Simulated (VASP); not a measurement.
**CsH: single point with HSE06**

CsH:

```
Cs H
1.0
     0.00000    3.41548    3.41548
     3.41548    0.00000    3.41548
     3.41548    3.41548    0.00000
Cs H
1 1
Direct
  0.00000 0.00000 0.00000
  0.25000 0.25000 0.25000
```

This cell differs from its parent crystal: strain -2.3%.

```json
{
  "Program": "VASP 6.6.1",
  "Task": "single point",
  "Functional": "HSE06",
  "Potentials or basis": "VASP PAW PBE potentials, release 64 (Cs_sv, H)",
  "Cutoff": "400 eV",
  "k mesh": "4 × 4 × 4",
  "Occupations": "gaussian, width 0.01 eV",
  "Spin": "no spin polarisation",
  "Dipole correction": "no",
  "Grid for exact exchange (PRECFOCK)": "Normal",
  "Further INCAR settings": "ALGO = Normal; EDIFF = 1e-06; NBANDS = 12",
  "Share of exact exchange": "0.25",
  "Screening parameter": "0.2079 1/Å"
}
```

```
Pressure               : 0.4 GPa
Band gap on the k mesh : 3.74 eV (least direct gap 3.79 eV)
```

Levels at points of the mesh, in eV from the valence-band top:
```csv
k point,band 3,band 4,band 5,band 6,band 7,band 8
"(0.00, 0.00, 0.00)",-8.13,-8.13,-1.16,5.26,6.22,6.22
"(0.50, 0.00, 0.00)",-8.19,-8.19,-0.32,4.67,6.14,6.14
"(0.50, 0.50, 0.00)",-8.29,-8.29,-0.05,3.74,5.41,8.95
```

It took 3 min on 1 thread of Intel(R) Xeon(R) Processor (Emerald Rapids), with other jobs on the host, peak memory 0.28 GiB.

Caveat: the cell differs from its parent crystal (strain -2.3%); the structure was generated, so it needn't be the stable form of CsH; the PAW data sets were made with another functional, which shifts forces and pressure a little; spin-orbit coupling is left out, which moves the levels of the heavy elements. A k mesh can miss the band edges.
